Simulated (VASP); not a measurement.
# Al3Ru2 (P4mm) in VASP: single point with PBEsol

Aim: the single point of Al3Ru2 with PBEsol.

Everything below comes from runs of VASP 6.6.1. Logs are shortened: lines on timing, memory, paths and dates and some standing lists are left out, and cuts for length are marked.

**1. The cell of the first run**

Symmetry: P4mm, No. 99, tetragonal system. The conventional cell has a = 3.073 Å, b = 3.073 Å, c = 15.752 Å, α = 90.00°, β = 90.00°, γ = 90.00°. Al (site symmetry 4mm) has 8 Ru at 2.64 Å and 6 Al at 2.76 to 3.07 Å within 3.5 Å. Within 3.5 Å of Al (site symmetry 4mm) lie 8 Ru at 2.64 Å and 5 Al at 2.76 to 3.07 Å. Al (site symmetry 4mm) has 4 Ru at 2.51 Å and 9 Al at 2.70 to 3.07 Å within 3.3 Å. Al (site symmetry 4mm) has 5 Ru at 2.51 to 2.86 Å and 9 Al at 2.70 to 3.07 Å within 3.3 Å. Al (site symmetry 4mm) has 5 Ru at 2.51 to 2.86 Å and 9 Al at 2.70 to 3.07 Å within 3.3 Å. Within 3.6 Å of Al (site symmetry 4mm) lie 8 Al at 2.70 to 3.07 Å and 5 Ru at 2.86 to 3.51 Å. Within 3.3 Å of Ru (site symmetry 4mm) lie 9 Al at 2.51 to 2.86 Å and 5 Ru at 3.01 to 3.07 Å. Within 3.6 Å of Ru (site symmetry 4mm) lie 8 Al at 2.64 to 3.51 Å and 5 Ru at 3.01 to 3.07 Å.

**2. Single point, PBEsol (the distance across one plane changed)**

File INCAR:

```
ALGO = Fast
EDIFF = 1E-6
ENCUT = 520
GGA = PS
ISIF = 2
ISMEAR = 0
LASPH = T
LCHARG = F
LREAL = F
LWAVE = F
NBANDS = 48
NELM = 60
PREC = Accurate
SIGMA = 0.15
```

File KPOINTS:

```
k-points
0
Gamma
  15 15 4
```

File POSCAR:

```
Al3Ru2
1.0
   -3.0733627987      0.0000000000      0.0000000000
    0.0000000000     -3.0733627987      0.0000000000
    0.0000000000      0.0000000000     15.7516646833
Al Ru
6 4
Direct
    0.5000000000      0.5000000000      0.3169416210
    1.0000000000      1.0000000000      0.7693276059
    0.5000000000      0.5000000000      0.1416481875
    1.0000000000      1.0000000000      0.5940341724
    0.5000000000      0.5000000000      0.4922350546
    1.0000000000      1.0000000000      0.0398490696
    0.0000000000      0.0000000000      0.4125383916
    0.5000000000      0.5000000000      0.8649243765
    0.0000000000      0.0000000000      0.2213448505
    0.5000000000      0.5000000000      0.6737308354
```

Potentials or basis: VASP PAW PBE potentials, release 64 (Al, Ru_pv).

Run with:

```console
$ cat potpaw_PBE.64/Al/POTCAR potpaw_PBE.64/Ru_pv/POTCAR > POTCAR
$ mpirun -np 1 vasp_std > vasp.out
```

OUTCAR:

```text
EDIFF = 1E-6
   ENCUT = 520
   GGA = PS
   ISIF = 2
   ISMEAR = 0
   LASPH = T
   LREAL = F
   NELM = 60
   PREC = Accurate

 ion  position               nearest neighbor table
   1  0.500  0.500  0.317-   9 2.64   9 2.64   9 2.64   9 2.64   7 2.64   7 2.64   7 2.64   7 2.64
                             3 2.76   5 2.76
   2  0.000  0.000  0.769-  10 2.64  10 2.64  10 2.64  10 2.64   8 2.64   8 2.64   8 2.64   8 2.64
                             4 2.76
   3  0.500  0.500  0.142-   9 2.51   9 2.51   9 2.51   9 2.51   6 2.70   6 2.70   6 2.70   6 2.70
                             1 2.76
   4  0.000  0.000  0.594-  10 2.51  10 2.51  10 2.51  10 2.51   5 2.70   5 2.70   5 2.70   5 2.70
                             2 2.76   7 2.86
   5  0.500  0.500  0.492-   7 2.51   7 2.51   7 2.51   7 2.51   4 2.70   4 2.70   4 2.70   4 2.70
                             1 2.76  10 2.86
   6  0.000  0.000  0.040-   3 2.70   3 2.70   3 2.70   3 2.70   9 2.86
   7  0.000  0.000  0.413-   5 2.51   5 2.51   5 2.51   5 2.51   1 2.64   1 2.64   1 2.64   1 2.64
                             4 2.86   9 3.01
   8  0.500  0.500  0.865-   2 2.64   2 2.64   2 2.64   2 2.64  10 3.01
   9  0.000  0.000  0.221-   3 2.51   3 2.51   3 2.51   3 2.51   1 2.64   1 2.64   1 2.64   1 2.64
                             6 2.86   7 3.01
  10  0.500  0.500  0.674-   4 2.51   4 2.51   4 2.51   4 2.51   2 2.64   2 2.64   2 2.64   2 2.64
                             5 2.86   8 3.01

  LATTYP: Found a simple tetragonal cell.
 ALAT       =     3.0733627987
 C/A-ratio  =     5.1252213666

  Lattice vectors:

 A1 = (  -3.0733627987,   0.0000000000,   0.0000000000)
 A2 = (   0.0000000000,  -3.0733627987,   0.0000000000)
 A3 = (   0.0000000000,   0.0000000000,  15.7516646833)

Analysis of symmetry for initial positions (statically):
=====================================================================
 Subroutine PRICEL returns:
 Original cell was already a primitive cell.

 Routine SETGRP: Setting up the symmetry group for a
 simple tetragonal supercell.

 Subroutine GETGRP returns: Found  8 space group operations
 (whereof  8 operations were pure point group operations)
 out of a pool of 16 trial point group operations.

The static configuration has the point symmetry C_4v.

Analysis of symmetry for dynamics (positions and initial velocities):
=====================================================================
 Subroutine PRICEL returns:
 Original cell was already a primitive cell.

 Routine SETGRP: Setting up the symmetry group for a
 simple tetragonal supercell.

 Subroutine GETGRP returns: Found  8 space group operations
 (whereof  8 operations were pure point group operations)
 out of a pool of 16 trial point group operations.

The dynamic configuration has the point symmetry C_4v.

 Subroutine INISYM returns: Found  8 space group operations
 (whereof  8 operations are pure point group operations),
 and found     1 'primitive' translations

----------------------------------------------------------------------------------------

                                     Primitive cell

  volume of cell :     148.7833

  direct lattice vectors                    reciprocal lattice vectors
    -3.073362799  0.000000000  0.000000000    -0.325376490  0.000000000  0.000000000
     0.000000000 -3.073362799  0.000000000     0.000000000 -0.325376490  0.000000000
     0.000000000  0.000000000 15.751664683     0.000000000  0.000000000  0.063485353

  length of vectors
     3.073362799  3.073362799 15.751664683     0.325376490  0.325376490  0.063485353

  position of ions in fractional coordinates (direct lattice)
     0.500000000  0.500000000  0.316941621
     0.000000000  0.000000000  0.769327606
     0.500000000  0.500000000  0.141648188
     0.000000000  0.000000000  0.594034172
     0.500000000  0.500000000  0.492235055
     0.000000000  0.000000000  0.039849070
     0.000000000  0.000000000  0.412538392
     0.500000000  0.500000000  0.864924376
     0.000000000  0.000000000  0.221344851
     0.500000000  0.500000000  0.673730835

  ion indices of the primitive-cell ions
   primitive index   ion index
                 1           1
                 2           2
                 3           3
                 4           4
                 5           5
                 6           6
                 7           7
                 8           8
                 9           9
                10          10

----------------------------------------------------------------------------------------

 KPOINTS: k-points

Automatic generation of k-mesh.
 Grid dimensions read from file:
 generate k-points for:   15   15    4

 Generating k-lattice:

  Cartesian coordinates                     Fractional coordinates (reciprocal lattice)
    -0.021691766  0.000000000  0.000000000     0.066666667  0.000000000  0.000000000
     0.000000000 -0.021691766  0.000000000     0.000000000  0.066666667  0.000000000
     0.000000000  0.000000000  0.015871338     0.000000000  0.000000000  0.250000000

  Length of vectors
     0.021691766  0.021691766  0.015871338

  Shift w.r.t. Gamma in fractional coordinates (k-lattice)
     0.000000000  0.000000000  0.000000000

 Subroutine IBZKPT returns following result:
 ===========================================

 Found    108 irreducible k-points:

 Following reciprocal coordinates:
            Coordinates               Weight
  0.000000  0.000000  0.000000      1.000000
  0.066667  0.000000  0.000000      4.000000
  0.133333  0.000000  0.000000      4.000000
  0.200000  0.000000  0.000000      4.000000
  0.266667  0.000000  0.000000      4.000000
  0.333333  0.000000  0.000000      4.000000
[... 16 lines left out ...]
  0.266667  0.200000  0.000000      8.000000
  0.333333  0.200000  0.000000      8.000000
 [... further k-points ...]
   k-points           NKPTS =    108   k-points in BZ     NKDIM =    108   number of bands    NBANDS=     48
   number of dos      NEDOS =    301   number of ions     NIONS =     10
   total plane-waves  NPLWV =  69120
   dimension x,y,z NGX =    24 NGY =   24 NGZ =  120
   dimension x,y,z NGXF=    48 NGYF=   48 NGZF=  240
   ions per type =               6   4
   NGX,Y,Z   is equivalent  to a cutoff of  12.98, 12.98, 12.67 a.u.
   NGXF,Y,Z  is equivalent  to a cutoff of  25.96, 25.96, 25.33 a.u.
 SYSTEM =  unknown system
   PREC   = accura    normal or accurate (medium, high low for compatibility)
   ISTART =      0    job   : 0-new  1-cont  2-samecut
   ICHARG =      2    charge: 1-file 2-atom 10-const
   ISPIN  =      1    spin polarized calculation?
   LNONCOLLINEAR =      F non collinear calculations
   LSORBIT =      F    spin-orbit coupling
   LASPH  =      T    aspherical Exc in radial PAW
   ENCUT  =  520.0 eV  38.22 Ry    6.18 a.u.   5.71  5.71 29.29*2*pi/ulx,y,z
   NELM   =     60;   NELMIN=  2; NELMDL= -5     # of ELM steps
   EDIFF  = 0.1E-05   stopping-criterion for ELM
   LREAL  =      F    real-space projection
   EDIFFG = 0.1E-04   stopping-criterion for IOM
   NSW    =      0    number of steps for IOM
   IBRION =     -1    ionic relax: 0-MD 1-quasi-New 2-CG
   NFREE  =      0    steps in history (QN), initial steepest desc. (CG)
   ISIF   =      2    stress and relaxation
   ISYM   =      2    0-nonsym 1-usesym 2-fastsym
   POTIM  = 0.5000    time-step for ionic-motion
   TEBEG  =    0.0;   TEEND  =   0.0 temperature during run
   PSTRESS=    0.0 pullay stress
   NELECT =      74.0000    total number of electrons
   NUPDOWN=      -1.0000    fix difference up-down
   EMIN   =  10.00;   EMAX   =-10.00  energy-range for DOS
   EFERMI =   0.00;   METHOD = LEGACY
   ISMEAR =     0;   SIGMA  =   0.15  broadening in eV -4-tet -1-fermi 0-gaus
   EFERMI_NEDOS =   21; number of points for ismear=-14 and -15
   IALGO  =     68    algorithm
   IMIX   =      4    mixing-type and parameters
     AMIX     =   0.40;   BMIX     =  1.00
     AMIX_MAG =   1.60;   BMIX_MAG =  1.00
  volume/ion in A,a.u.               =      14.88       100.40
  Fermi-wavevector in a.u.,A,eV,Ry     =   1.297082  2.451129 22.890730  1.682421
  Thomas-Fermi vector in A             =   2.428497
   LORBIT       =      0    0 simple, 1 ext, 2 COOP (PROOUT), +10 PAW based schemes
   GGA     = PS    functional components
   LHFCALC =     F    Hartree Fock is set to
   AEXX    =    0.0000 exact exchange contribution
   IVDW    =     0    specifies the selected vdW correction
   LEPSILON=     F    determine dielectric tensor
   LRPA    =     F    only Hartree local field effects (RPA)
 non-spin polarized calculation
 RMM-DIIS sequential band-by-band and
 Gauss-broadening in eV      SIGMA  =   0.15
  energy-cutoff  :      520.00
  volume of cell :      148.78
 maximum number of plane-waves:      4044
 NGX is ok and might be reduce to    24

 number of electron      74.0000020 magnetization

 Free energy of the ion-electron system (eV)
  ---------------------------------------------------
  ext. energy  EPLUGINS =         0.00000000
  ---------------------------------------------------
  free energy    TOTEN  =       -68.75145464 eV

  energy without entropy =      -68.68539088  energy(sigma->0) =      -68.71842276

 E-fermi :   9.1981     XC(G=0): -11.7669

 val. band max:        9.1975803309   @ k =   0.4667   0.3333   0.2500
 cond. band min:       9.2003927609   @ k =   0.1333   0.1333   0.5000
 fundamental gap:      0.0028124301
 Fermi energy:         9.1981048041

 k-point     1 :       0.0000    0.0000    0.0000
  band No.  band energies     occupation
      1     -32.8748      2.00000
      2     -32.8105      2.00000
      3     -32.8105      2.00000
      4     -32.6832      2.00000
      5     -32.6324      2.00000
      6     -32.6163      2.00000
[... 40 lines left out ...]
     47      15.2669      0.00000
     48      15.2721      0.00000

 k-point     2 :       0.0667    0.0000    0.0000
  band No.  band energies     occupation
      1     -32.8740      2.00000
      2     -32.8175      2.00000
      3     -32.8099      2.00000
      4     -32.6824      2.00000
      5     -32.6317      2.00000
      6     -32.6232      2.00000
[... 40 lines left out ...]
     47      15.3324      0.00000
     48      15.3992      0.00000

 k-point     3 :       0.1333    0.0000    0.0000
  band No.  band energies     occupation
      1     -32.8719      2.00000
      2     -32.8372      2.00000
      3     -32.8082      2.00000
      4     -32.6803      2.00000
      5     -32.6428      2.00000
      6     -32.6386      2.00000
[... 40 lines left out ...]
     47      14.9419      0.00000
     48      15.5629      0.00000

 k-point     4 :       0.2000    0.0000    0.0000
  band No.  band energies     occupation
      1     -32.8688      2.00000
      2     -32.8660      2.00000
      3     -32.8057      2.00000
      4     -32.6772      2.00000
      5     -32.6716      2.00000
      6     -32.6673      2.00000
[... 958 lines left out ...]
     47      14.3680      0.00000
     48      14.8902      0.00000

 k-point    23 :       0.2667    0.2000    0.0000
  band No.  band energies     occupation
      1     -32.8934      2.00000
      2     -32.8594      2.00000
      3     -32.8572      2.00000
      4     -32.6987      2.00000
      5     -32.6945      2.00000
      6     -32.6678      2.00000
[... 40 lines left out ...]
     47      14.2332      0.00000
     48      14.5354      0.00000

 k-point    24 :       0.3333    0.2000    0.0000
  band No.  band energies     occupation
      1     -32.9244      2.00000
      2     -32.8560      2.00000
      3     -32.8541      2.00000
      4     -32.7296      2.00000
      5     -32.7254      2.00000
      6     -32.6645      2.00000
[... 40 lines left out ...]
     47      14.2209      0.00000
     48      14.5760      0.00000

 [... further k-points ...]

------------------------ aborting loop because EDIFF is reached ----------------------------------------

  FORCE on cell =-STRESS in cart. coord.  units (eV):
  Direction    XX          YY          ZZ          XY          YZ          ZX
  --------------------------------------------------------------------------------------
  -------------------------------------------------------------------------------------
  Total       -4.4763939     -4.4763939     -6.8874864      0.0000000      0.0000000      0.0000000
  in kB      -48.2041862    -48.2041862    -74.1681114      0.0000000      0.0000000      0.0000000
  external PRESSURE =     -56.8588280 kB  Pullay stress =       0.0000000 kB

 VOLUME and BASIS-vectors are now :
 -----------------------------------------------------------------------------
  energy-cutoff  :      520.00
  volume of cell :      148.78
      direct lattice vectors                 reciprocal lattice vectors
    -3.073362799  0.000000000  0.000000000    -0.325376490  0.000000000  0.000000000
     0.000000000 -3.073362799  0.000000000     0.000000000 -0.325376490  0.000000000
     0.000000000  0.000000000 15.751664683     0.000000000  0.000000000  0.063485353

 POSITION                                       TOTAL-FORCE (eV/Angst)
 -----------------------------------------------------------------------------------
     -1.53668     -1.53668      4.99236        -0.000000     -0.000000      0.235716
      0.00000      0.00000     12.11819        -0.000000      0.000000      0.678514
     -1.53668     -1.53668      2.23119        -0.000000      0.000000      0.526146
      0.00000      0.00000      9.35703         0.000000      0.000000     -0.131818
     -1.53668     -1.53668      7.75352        -0.000000      0.000000      0.186943
      0.00000      0.00000      0.62769        -0.000000      0.000000     -1.960153
      0.00000      0.00000      6.49817        -0.000000      0.000000     -0.264810
     -1.53668     -1.53668     13.62400        -0.000000     -0.000000      0.748435
      0.00000      0.00000      3.48655        -0.000000      0.000000     -0.356480
     -1.53668     -1.53668     10.61238        -0.000000     -0.000000      0.337507
 -----------------------------------------------------------------------------------
    total drift:                               -0.000000      0.000000     -0.000958

  FREE ENERGIE OF THE ION-ELECTRON SYSTEM (eV)
  ---------------------------------------------------
  free  energy   TOTEN  =       -68.7514546450 eV

  energy  without entropy=      -68.6853908806  energy(sigma->0) =      -68.71842276
```

Run time: 16 min. Hardware: 1 thread of Intel Xeon 8481C, shared host; peak memory 0.64 GiB.

What came out:

| Property | Result |
| --- | --- |
| Free energy | -68.7515 eV |
| Pressure | -5.7 GPa |
| Largest force | 1.960 eV/Å |
| Band gap on the k mesh | zero (bands 37 and 38 overlap by 1.18 eV) |

Forces on the atoms (eV/Å):
```
Al   0.000  0.000  0.236
Al   0.000  0.000  0.679
Al   0.000  0.000  0.526
Al   0.000  0.000 -0.132
Al   0.000  0.000  0.187
Al   0.000  0.000 -1.960
Ru   0.000  0.000 -0.265
Ru   0.000  0.000  0.748
Ru   0.000  0.000 -0.356
Ru   0.000  0.000  0.338
```

Stress tensor (GPa, compression positive):
```
-4.82  0.00  0.00
 0.00 -4.82  0.00
 0.00  0.00 -7.42
```

Caveat: the cell differs from its parent crystal (the distance across one plane changed); the cell stands under tension; the PAW data sets were made with another functional, which shifts forces and pressure a little.
